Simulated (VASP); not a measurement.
# WC in VASP: further runs

WC is run at these levels: PBE; tasks: relaxation of the atoms, single point.

Everything below comes from runs of VASP 6.6.1. Logs are shortened: lines on timing, memory, paths and dates and some standing lists are left out, and cuts for length are marked.

### 1 The cell of the first run

The cell holds a slab with vacuum, 10 atoms: a = 2.847 Å, b = 2.922 Å, c = 26.808 Å, α = 90.00°, β = 90.00°, γ = 90.00°.

### 2 Relaxation of the atoms, PBE

INCAR

```
SYSTEM = WC
ALGO = Normal
DIPOL = 0.5 0.5 0.500
EDIFF = 1E-6
EDIFFG = -0.02
ENCUT = 520
GGA = PE
IBRION = 2
IDIPOL = 3
ISIF = 2
ISMEAR = 0
KPAR = 4
LASPH = .True.
LCHARG = .False.
LDIPOL = .True.
LREAL = .False.
LWAVE = .False.
NELM = 100
NSW = 80
PREC = Accurate
SIGMA = 0.1
```

KPOINTS

```
k-points
0
Gamma
  12 12 1
  0 0 0
```

POSCAR

```
WC
1.0
    2.8470758829      0.0000000000      0.0000000000
    0.0000000000      2.9217716510      0.0000000000
    0.0000000000      0.0000000000     26.8081995445
W C
5 5
Direct
    0.0000000000      0.5000000000      0.2797651512
    0.0000000000      0.0000000000      0.3741515150
    0.0000000000      0.5000000000      0.4685378787
    0.0000000000      0.0000000000      0.5629242425
    0.0000000000      0.5000000000      0.6573106063
    0.5000000000      0.5000000000      0.3426893937
    0.5000000000      0.0000000000      0.4370757575
    0.5000000000      0.5000000000      0.5314621213
    0.5000000000      0.0000000000      0.6258484850
    0.5000000000      0.5000000000      0.7202348488
```

Potentials or basis: VASP PAW PBE potentials, release 64 (W_sv, C).

On the command line:

```bash
cat potpaw_PBE.64/W_sv/POTCAR potpaw_PBE.64/C/POTCAR > POTCAR
mpirun -np 4 vasp_std > vasp.out
```

OUTCAR:

```text
SYSTEM = WC
   EDIFF = 1E-6
   EDIFFG = -0.02
   ENCUT = 520
   GGA = PE
   IBRION = 2
   ISIF = 2
   ISMEAR = 0
   LASPH = .True.
   LREAL = .False.
   NELM = 100
   NSW = 80
   PREC = Accurate

 ion  position               nearest neighbor table
   1  0.000  0.500  0.280-   6 2.21   6 2.21   2 2.92   2 2.92
   2  0.000  0.000  0.374-   7 2.21   7 2.21   6 2.21   6 2.21   6 2.21   6 2.21   3 2.92   3 2.92
                             1 2.92   1 2.92
   3  0.000  0.500  0.469-   7 2.21   7 2.21   7 2.21   7 2.21   8 2.21   8 2.21   2 2.92   2 2.92
                             4 2.92   4 2.92
   4  0.000  0.000  0.563-   8 2.21   8 2.21   8 2.21   8 2.21   9 2.21   9 2.21   5 2.92   5 2.92
                             3 2.92   3 2.92
   5  0.000  0.500  0.657-  10 2.21  10 2.21   9 2.21   9 2.21   9 2.21   9 2.21   4 2.92   4 2.92

   6  0.500  0.500  0.343-   1 2.21   1 2.21   2 2.21   2 2.21   2 2.21   2 2.21
   7  0.500  0.000  0.437-   3 2.21   3 2.21   3 2.21   3 2.21   2 2.21   2 2.21
   8  0.500  0.500  0.531-   4 2.21   4 2.21   4 2.21   4 2.21   3 2.21   3 2.21
   9  0.500  0.000  0.626-   4 2.21   4 2.21   5 2.21   5 2.21   5 2.21   5 2.21
  10  0.500  0.500  0.720-   5 2.21   5 2.21

  LATTYP: Found a simple orthorhombic cell.
 ALAT       =     2.8470758829
 B/A-ratio  =     1.0262359597
 C/A-ratio  =     9.4160467255

  Lattice vectors:

 A1 = (   2.8470758829,   0.0000000000,   0.0000000000)
 A2 = (   0.0000000000,   2.9217716510,   0.0000000000)
 A3 = (   0.0000000000,   0.0000000000,  26.8081995445)

Analysis of symmetry for initial positions (statically):
=====================================================================
 Subroutine PRICEL returns:
 Original cell was already a primitive cell.

 Routine SETGRP: Setting up the symmetry group for a
 simple orthorhombic supercell.

 Subroutine GETGRP returns: Found  4 space group operations
 (whereof  4 operations were pure point group operations)
 out of a pool of  8 trial point group operations.

The static configuration has the point symmetry C_2v.

Analysis of symmetry for dynamics (positions and initial velocities):
=====================================================================
 Subroutine PRICEL returns:
 Original cell was already a primitive cell.

 Routine SETGRP: Setting up the symmetry group for a
 simple orthorhombic supercell.

 Subroutine GETGRP returns: Found  4 space group operations
 (whereof  4 operations were pure point group operations)
 out of a pool of  8 trial point group operations.

The dynamic configuration has the point symmetry C_2v.

 Subroutine INISYM returns: Found  4 space group operations
 (whereof  4 operations are pure point group operations),
 and found     1 'primitive' translations

----------------------------------------------------------------------------------------

                                     Primitive cell

  volume of cell :     223.0042

  direct lattice vectors                    reciprocal lattice vectors
     2.847075883  0.000000000  0.000000000     0.351237565  0.000000000  0.000000000
     0.000000000  2.921771651  0.000000000     0.000000000  0.342258095  0.000000000
     0.000000000  0.000000000 26.808199544     0.000000000  0.000000000  0.037302020

  length of vectors
     2.847075883  2.921771651 26.808199544     0.351237565  0.342258095  0.037302020

  position of ions in fractional coordinates (direct lattice)
     0.000000000  0.500000000  0.279765151
     0.000000000  0.000000000  0.374151515
     0.000000000  0.500000000  0.468537879
     0.000000000  0.000000000  0.562924243
     0.000000000  0.500000000  0.657310606
     0.500000000  0.500000000  0.342689394
     0.500000000  0.000000000  0.437075757
     0.500000000  0.500000000  0.531462121
     0.500000000  0.000000000  0.625848485
     0.500000000  0.500000000  0.720234849

  ion indices of the primitive-cell ions
   primitive index   ion index
                 1           1
                 2           2
                 3           3
                 4           4
                 5           5
[... 30 lines left out ...]
 Found     49 irreducible k-points:

 Following reciprocal coordinates:
            Coordinates               Weight
  0.000000  0.000000  0.000000      1.000000
  0.083333  0.000000  0.000000      2.000000
  0.166667  0.000000  0.000000      2.000000
  0.250000  0.000000  0.000000      2.000000
  0.333333  0.000000  0.000000      2.000000
  0.416667  0.000000  0.000000      2.000000
[... 16 lines left out ...]
  0.083333  0.250000  0.000000      4.000000
  0.166667  0.250000  0.000000      4.000000
 [... further k-points ...]
   k-points           NKPTS =     49   k-points in BZ     NKDIM =     49   number of bands    NBANDS=     54
   number of dos      NEDOS =    301   number of ions     NIONS =     10
   total plane-waves  NPLWV = 115200
   dimension x,y,z NGX =    24 NGY =   24 NGZ =  200
   dimension x,y,z NGXF=    48 NGYF=   48 NGZF=  400
   ions per type =               5   5
   NGX,Y,Z   is equivalent  to a cutoff of  14.01, 13.66, 12.40 a.u.
   NGXF,Y,Z  is equivalent  to a cutoff of  28.03, 27.31, 24.81 a.u.
 SYSTEM =  WC
   PREC   = accura    normal or accurate (medium, high low for compatibility)
   ISTART =      0    job   : 0-new  1-cont  2-samecut
   ICHARG =      2    charge: 1-file 2-atom 10-const
   ISPIN  =      1    spin polarized calculation?
   LNONCOLLINEAR =      F non collinear calculations
   LSORBIT =      F    spin-orbit coupling
   LASPH  =      T    aspherical Exc in radial PAW
   ENCUT  =  520.0 eV  38.22 Ry    6.18 a.u.   5.29  5.43 49.85*2*pi/ulx,y,z
   NELM   =    100;   NELMIN=  2; NELMDL= -5     # of ELM steps
   EDIFF  = 0.1E-05   stopping-criterion for ELM
   LREAL  =      F    real-space projection
   EDIFFG = -.2E-01   stopping-criterion for IOM
   NSW    =     80    number of steps for IOM
   IBRION =      2    ionic relax: 0-MD 1-quasi-New 2-CG
   NFREE  =      1    steps in history (QN), initial steepest desc. (CG)
   ISIF   =      2    stress and relaxation
   ISYM   =      2    0-nonsym 1-usesym 2-fastsym
   POTIM  = 0.5000    time-step for ionic-motion
   TEBEG  =    0.0;   TEEND  =   0.0 temperature during run
   PSTRESS=    0.0 pullay stress
   NELECT =      90.0000    total number of electrons
   NUPDOWN=      -1.0000    fix difference up-down
   EMIN   =  10.00;   EMAX   =-10.00  energy-range for DOS
   EFERMI =   0.00;   METHOD = LEGACY
   ISMEAR =     0;   SIGMA  =   0.10  broadening in eV -4-tet -1-fermi 0-gaus
   EFERMI_NEDOS =   21; number of points for ismear=-14 and -15
   IALGO  =     38    algorithm
   IMIX   =      4    mixing-type and parameters
     AMIX     =   0.40;   BMIX     =  1.00
     AMIX_MAG =   1.60;   BMIX_MAG =  1.00
  volume/ion in A,a.u.               =      22.30       150.49
  Fermi-wavevector in a.u.,A,eV,Ry     =   1.209812  2.286214 19.914112  1.463646
  Thomas-Fermi vector in A             =   2.345378
   LORBIT       =      0    0 simple, 1 ext, 2 COOP (PROOUT), +10 PAW based schemes
   GGA     = PE    functional components
   LHFCALC =     F    Hartree Fock is set to
   AEXX    =    0.0000 exact exchange contribution
   IVDW    =     0    specifies the selected vdW correction
   LEPSILON=     F    determine dielectric tensor
   LRPA    =     F    only Hartree local field effects (RPA)
 conjugate gradient relaxation of ions
 non-spin polarized calculation
 Gauss-broadening in eV      SIGMA  =   0.10
  energy-cutoff  :      520.00
  volume of cell :      223.00
 maximum number of plane-waves:      6071
 NGX is ok and might be reduce to    24

 dipolmoment           0.000000      0.000000     -0.027511 electrons x Angstroem

--------------------------------------- Ionic step        1  -------------------------------------------

 number of electron      89.9999997 magnetization

 Free energy of the ion-electron system (eV)
  ---------------------------------------------------
  ext. energy  EPLUGINS =         0.00000000
  ---------------------------------------------------
  free energy    TOTEN  =      -104.51110001 eV

  energy without entropy =     -104.48620295  energy(sigma->0) =     -104.49865148

------------------------ aborting loop because EDIFF is reached ----------------------------------------

  FORCE on cell =-STRESS in cart. coord.  units (eV):
  Direction    XX          YY          ZZ          XY          YZ          ZX
  --------------------------------------------------------------------------------------
  -------------------------------------------------------------------------------------
  Total       -5.7875013     -6.0085161     -4.0141347      0.0000000      0.0000000      0.0000000
  in kB      -41.5804054    -43.1682902    -28.8396223      0.0000000      0.0000000      0.0000000
  external PRESSURE =     -37.8627726 kB  Pullay stress =       0.0000000 kB
[... 113 lines left out ...]
  FREE ENERGIE OF THE ION-ELECTRON SYSTEM (eV)
  ---------------------------------------------------
  free  energy   TOTEN  =      -104.9535416493 eV

  energy  without entropy=     -104.9281905349  energy(sigma->0) =     -104.94086609

[... ionic steps 4 to 15 ...]

--------------------------------------- Ionic step       16  -------------------------------------------

 number of electron      89.9999998 magnetization

------------------------ aborting loop because EDIFF is reached ----------------------------------------
[... 83 lines left out ...]
--------------------------------------- Ionic step       18  -------------------------------------------

 number of electron      89.9999998 magnetization

 dipolmoment           0.000000      0.000000      0.080304 electrons x Angstroem

 Free energy of the ion-electron system (eV)
  ---------------------------------------------------
  ext. energy  EPLUGINS =         0.00000000
  ---------------------------------------------------
  free energy    TOTEN  =      -105.01526021 eV

  energy without entropy =     -104.99097989  energy(sigma->0) =     -105.00312005

 E-fermi :   2.3195     XC(G=0):  -7.3414

 val. band max:        2.3069779351   @ k =   0.3333   0.2500   0.0000
 cond. band min:       2.3240451607   @ k =   0.0833   0.3333   0.0000
 fundamental gap:      0.0170672256
 Fermi energy:         2.3195341915

 k-point     1 :       0.0000    0.0000    0.0000
  band No.  band energies     occupation
      1     -71.9322      2.00000
      2     -71.9000      2.00000
      3     -71.7866      2.00000
      4     -71.7505      2.00000
      5     -71.5110      2.00000
      6     -36.5049      2.00000
[... 1357 lines left out ...]
     53       5.8318      0.00000
     54       5.8518      0.00000

 [... further k-points ...]

------------------------ aborting loop because EDIFF is reached ----------------------------------------

 vacuum level on the upper side and lower side of the slab       (xc-potential included)         0.848        -0.866

  FORCE on cell =-STRESS in cart. coord.  units (eV):
  Direction    XX          YY          ZZ          XY          YZ          ZX
  --------------------------------------------------------------------------------------
  -------------------------------------------------------------------------------------
  Total       -0.5851500     -3.9362339     -0.0509261      0.0000000      0.0000000      0.0000000
  in kB       -4.2040203    -28.2799425     -0.3658792      0.0000000      0.0000000      0.0000000
  external PRESSURE =     -10.9499473 kB  Pullay stress =       0.0000000 kB
[... 25 lines left out ...]
  FREE ENERGIE OF THE ION-ELECTRON SYSTEM (eV)
  ---------------------------------------------------
  free  energy   TOTEN  =      -105.0152602147 eV

  energy  without entropy=     -104.9909798916  energy(sigma->0) =     -105.00312005

 reached required accuracy - stopping structural energy minimisation

 vacuum level on the upper side and lower side of the slab         8.757         7.008
```

Run time: 24 min. Hardware: 4 MPI ranks of Intel Xeon 6975P-C (Granite Rapids), shared host; peak memory 0.65 GiB.

Results:

```yaml
Free_energy: -105.0153 eV
Energy_gained_by_relaxing: 50.4 meV/atom
Ionic_steps: 18
Largest_force_after_relaxing: 0.020 eV/Å
Band_gap_on_the_k_mesh: zero (bands 45 and 46 overlap by 0.64 eV)
```

Forces on the atoms (eV/Å):
```
W    0.000  0.000 -0.006
W    0.000  0.000  0.013
W    0.000  0.000 -0.020
W    0.000  0.000  0.009
W    0.000  0.000 -0.003
C    0.000  0.000 -0.002
C    0.000  0.000  0.006
C    0.000  0.000  0.000
C    0.000  0.000  0.000
C    0.000  0.000  0.002
```

The path:
| step | energy change (eV) | largest force (eV/Å) | pressure (GPa) |
| --- | --- | --- | --- |
| 1 | 0.0000 | 2.8035 | -3.79 |
| 2 | -0.4420 | 0.9811 | -2.42 |
| 3 | -0.4424 | 1.0191 | -2.36 |
| 4 | -0.4792 | 0.6564 | -1.74 |
| 5 | -0.4810 | 0.5899 | -1.86 |
| 6 | -0.4965 | 0.2168 | -1.80 |
| 7 | -0.4965 | 0.2159 | -1.80 |
| 8 | -0.5001 | 0.1564 | -1.65 |
| 9 | -0.5001 | 0.1561 | -1.65 |
| 10 | -0.5020 | 0.0706 | -1.55 |
| 11 | -0.5023 | 0.0965 | -1.49 |
| 12 | -0.5030 | 0.0974 | -1.39 |
| 13 | -0.5030 | 0.0912 | -1.39 |
| 14 | -0.5037 | 0.0536 | -1.29 |
| 15 | -0.5039 | 0.0612 | -1.20 |
| 16 | -0.5041 | 0.0324 | -1.08 |
| 17 | -0.5041 | 0.0246 | -1.11 |
| 18 | -0.5042 | 0.0198 | -1.09 |

Final structure:
```
CELL_PARAMETERS angstrom
2.84708 0.00000 0.00000
0.00000 2.92177 0.00000
0.00000 0.00000 26.80820
ATOMIC_POSITIONS crystal
W 0.00000 0.50000 0.28203
W 0.00000 0.00000 0.37498
W 0.00000 0.50000 0.46920
W 0.00000 0.00000 0.56348
W 0.00000 0.50000 0.66052
C 0.50000 0.50000 0.34165
C 0.50000 0.00000 0.43747
C 0.50000 0.50000 0.53177
C 0.50000 0.00000 0.62610
C 0.50000 0.50000 0.71279
```

Caveat: spin-orbit coupling is left out, which moves the levels of the heavy elements.

### 3 Single point, PBE

This run uses another cell than the first one.

INCAR

```
  ALGO = Normal
  DIPOL = 0.5 0.5 0.500
  EDIFF = 1E-7
  ENCUT = 520
  GGA = PE
  IDIPOL = 3
  ISIF = 2
  ISMEAR = 0
  LASPH = T
  LCHARG = F
  LDIPOL = T
  LREAL = F
  LWAVE = F
  NBANDS = 56
  NELM = 100
  PREC = Accurate
  SIGMA = 0.1
```

KPOINTS

```
k-points
0
Gamma
  12 12 1
```

POSCAR

```
WC
1.0
    2.8470758830      0.0000000000      0.0000000000
    0.0000000000      2.9217716511      0.0000000000
    0.0000000000      0.0000000000     25.9647567201
C W
5 5
Direct
    0.5000000000      0.0000000000      0.2888530819
    0.5000000000      0.5000000000      0.3863055057
    0.5000000000      0.0000000000      0.4837579294
    0.5000000000      0.5000000000      0.5812103531
    0.5000000000      0.0000000000      0.6786627768
    0.0000000000      0.5000000000      0.3213372232
    0.0000000000      0.0000000000      0.4187896469
    0.0000000000      0.5000000000      0.5162420706
    0.0000000000      0.0000000000      0.6136944943
    0.0000000000      0.5000000000      0.7111469181
```

Potentials or basis: VASP PAW PBE potentials, release 64 (C, W_sv).

On the command line:

```bash
cat potpaw_PBE.64/C/POTCAR potpaw_PBE.64/W_sv/POTCAR > POTCAR
mpirun -np 1 vasp_std > vasp.out
```

It took 29 min on 1 thread of Intel Xeon Platinum 8259CL at 2.50GHz (Skylake/Cascade Lake), shared host; peak memory 0.61 GiB.

The run converged. Its results:

| Property | Result |
| --- | --- |
| Free energy | -108.1524 eV |
| Largest force | 2.515 eV/Å |
| Band gap on the k mesh | zero (bands 45 and 46 overlap by 2.13 eV) |

Forces in eV/Å, atoms in the order of the input:
```
C    0.000  0.000  2.515
C    0.000  0.000 -0.104
C    0.000  0.000  0.069
C    0.000  0.000  0.022
C    0.000  0.000  0.463
W    0.000  0.000 -2.515
W    0.000  0.000  0.006
W    0.000  0.000 -0.015
W    0.000  0.000  0.340
W    0.000  0.000 -0.779
```

Levels at points of the mesh, in eV from the Fermi level:
| k point | band 42 | band 43 | band 44 | band 45 | band 46 | band 47 | band 48 | band 49 |
| --- | --- | --- | --- | --- | --- | --- | --- | --- |
| (0.00, 0.00, 0.00) | -0.94 | -0.83 | -0.82 | -0.23 | 0.57 | 2.36 | 2.56 | 2.78 |
| (0.50, 0.00, 0.00) | -1.10 | -0.80 | -0.65 | -0.29 | 0.44 | 0.55 | 0.75 | 1.58 |
| (0.00, 0.50, 0.00) | -0.52 | -0.44 | -0.16 | 0.39 | 0.47 | 1.41 | 1.46 | 1.65 |
| (0.50, 0.50, 0.00) | -0.48 | -0.37 | 0.03 | 1.55 | 1.62 | 2.94 | 3.48 | 4.62 |

Caveat: spin-orbit coupling is left out, which moves the levels of the heavy elements.
